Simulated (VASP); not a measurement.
Here is a VASP 6.6.1 calculation.

INCAR

```
PREC     = Accurate       # precision mode
ENCUT    = 500            # plane-wave cutoff, eV
EDIFF    = 1E-6           # SCF threshold, eV
ISMEAR   = -1             # smearing method
SIGMA    = 0.1            # smearing width, eV
LREAL    = F              # projectors in reciprocal space
LASPH    = T              # aspherical terms in the spheres
NELM     = 120            # most SCF steps
ALGO     = Normal         # electronic algorithm
ISIF     = 2              # what is computed and relaxed
LWAVE    = F              # write WAVECAR
LCHARG   = T              # write CHGCAR
LELF     = T              # ELF
LVHAR    = T            
NBANDS   = 16             # bands
GGA_COMPAT= F
```

The input KPOINTS:

```
Automatic mesh
0
Gamma
  8 8 8
```

POSCAR

```
SbPb
1.0
    0.0000000000      3.1612433100      3.1612433100
    3.1612433100      0.0000000000      3.1612433100
    3.1612433100      3.1612433100      0.0000000000
Sb Pb
1 1
Direct
    0.5000000000      0.5000000000      0.5000000000
    0.0000000000      0.0000000000      0.0000000000
```

Potentials or basis: VASP PAW LDA potentials, release 64 (Sb, Pb_d).

The run is started by

```bash
$ cat potpaw_LDA.64/Sb/POTCAR potpaw_LDA.64/Pb_d/POTCAR > POTCAR
$ mpirun -np 1 vasp_std > vasp.out
```

Task: Estimate the pressure.

Result: -2.6 GPa.

Task: Estimate the band gap on the k mesh.

Result: Zero (an odd number of electrons rules out a gap without spin polarisation).

Caveat: spin-orbit coupling is left out, which moves the levels of the heavy elements; an odd number of electrons without spin polarisation forces a metal; a magnetic or distorted state may lie lower.

Cost: the LDA single point behind this (2 atoms in its input) took 32 s of wall time on one MPI rank of Intel Xeon 8481C. The host was shared with other jobs, which can slow a run.
